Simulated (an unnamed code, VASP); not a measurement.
# AlC2: VASP beside the unnamed code

```
Al C
1.0
     2.59198   -2.79060    0.00000
     2.59198    2.79060    0.00000
     0.00000    0.00000    5.15230
Al C
2 4
Direct
  0.25000 0.75000 0.33333
  0.75000 0.25000 0.66667
  0.91667 0.41667 0.12500
  0.58333 0.08333 0.12500
  0.08333 0.58333 0.87500
  0.41667 0.91667 0.87500
```

Alike in both runs: task relaxation of cell and atoms; functional PBE; k mesh 4 × 4 × 4; occupations gaussian, width 0.1 eV; no spin polarisation.

|  | VASP | unnamed code |
| --- | --- | --- |
| version | VASP 6.6.1 | unnamed code |
| potentials or method | VASP PAW PBE potentials, release 64 (Al, C) | scalar-relativistic, plane waves, PAW |
| plane-wave cutoff (eV) | 600 | 420 |
| valence electrons in the cell | 22 | 22 |

The unnamed code gave:

```
gap on the k mesh at the Fermi level, each at its own relaxed structure (eV)  : none
relaxed volume (Å³/atom)                                                      : 11.56
relaxed length of the cell vector where the two differ most in proportion (Å) : 3.382
```

Problem. Which values does VASP return?

Solution. gap on the k mesh at the Fermi level, each at its own relaxed structure (eV): none; relaxed volume (Å³/atom): 11.52; relaxed length of the cell vector where the two differ most in proportion (Å): 3.377.

A gap of «none» marks a metal or a gap that the smearing closes.

The k mesh is coarse, so the values compare programs but aren't converged.

Time and hardware:

- unnamed code: 30 s of wall time on 1 thread of an Arm Neoverse V1, started by `dft run input.yaml --threads 1 --pin off --max-ram 2560MiB --backend cpu --events-out ev --progress --plain --runs-dir out`.

Each time is that of a single run on a shared host, so it is rough. The unnamed code's time covers its whole relaxation, of 15 steps. The unnamed code was a development build. These times show the scale of the cost.
